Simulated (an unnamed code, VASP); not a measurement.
**One calculation of W, two programs**

Contents of INCAR:

```
PREC = Accurate
ENCUT = 520
EDIFF = 1E-7
ISMEAR = -1
SIGMA = 0.08
LREAL = F
LASPH = T
NELM = 60
ALGO = Normal
ISIF = 2
LWAVE = F
LCHARG = F
LDIPOL = T
IDIPOL = 3
DIPOL = 0.5 0.5 0.500
GGA = CA
NBANDS = 51
```

KPOINTS

```
regular mesh
0
Gamma
  13 13 1
```

Contents of POSCAR:

```
W
1.0
    3.1348320013      0.0000000000      0.0000000000
    0.0000000000      3.1348320013      0.0000000000
    0.0000000000      0.0000000000     23.8371000000
W
6
Direct
    0.2500000000      0.2500000000      0.3356117144
    0.7500000000      0.7500000000      0.4013670287
    0.2500000000      0.2500000000      0.4671223429
    0.7500000000      0.7500000000      0.5328776571
    0.2500000000      0.2500000000      0.5986329713
    0.7500000000      0.7500000000      0.6643882856
```

Input for the unnamed code:

```yaml
crystal:
  lattice:
    - [3.1348320013, 0.0, 0.0]
    - [0.0, 3.1348320013, 0.0]
    - [0.0, 0.0, 23.8371]
  atoms:
    - { symbol: W, position: [0.25, 0.25, 0.3356117144] }
    - { symbol: W, position: [0.75, 0.75, 0.4013670287] }
    - { symbol: W, position: [0.25, 0.25, 0.4671223429] }
    - { symbol: W, position: [0.75, 0.75, 0.5328776571] }
    - { symbol: W, position: [0.25, 0.25, 0.5986329713] }
    - { symbol: W, position: [0.75, 0.75, 0.6643882856] }
kpoints:
  mp_grid: { grid: [13, 13, 1] }
scf:
  occupations: { method: fermi_dirac, width: 0.08 }
hamiltonian:
  xc: lda
  pseudopotentials: { kind: all_electron, lapw: { basis_error: 0.001 } }
output:
  forces: true
  stress: true
  eigenvalues: true
  populations: true
  dos: { projected: true, de: 0.2, e_range: [-14, 8] }
efield:
  axis: 3
  amplitude: 0
  dipole_correction: true
```

Alike in both runs: task single point; functional LDA; k mesh 13 × 13 × 1; occupations fermi-dirac, width 0.08 eV; no spin polarisation.

|  | VASP | unnamed code |
| --- | --- | --- |
| version | VASP 6.6.1 | unnamed code |
| potentials or method | VASP PAW LDA potentials, release 64 (W_sv), cutoff 520 eV | all-electron LAPW, scalar-relativistic |

VASP gave:

* rms of the force components (eV/Å): 0.842

**Question.** What did the unnamed code give for the same quantities?

**Answer.** rms of the force components (eV/Å): 0.860.

LDA's correlation is that of Perdew and Zunger in VASP and of Perdew and Wang (1992) in the unnamed code. Atom by atom the forces differ by 0.033 eV/Å (rms over components). The unnamed code ran all-electron here, and VASP with PAW potentials.

Neither program's run includes spin-orbit coupling.

Cost of the runs:

- unnamed code: 167 s of wall time on 2 threads of an Intel Xeon 6975P-C (Granite Rapids), started by `dft run input.yaml --threads 2 --pin off --max-ram 4096MiB --backend cpu --events-out ev --progress --plain --runs-dir out`.

Each time is that of a single run on a shared host, so it is rough. A time includes anything else that the run computed. The unnamed code was a development build. These times show the scale of the cost.
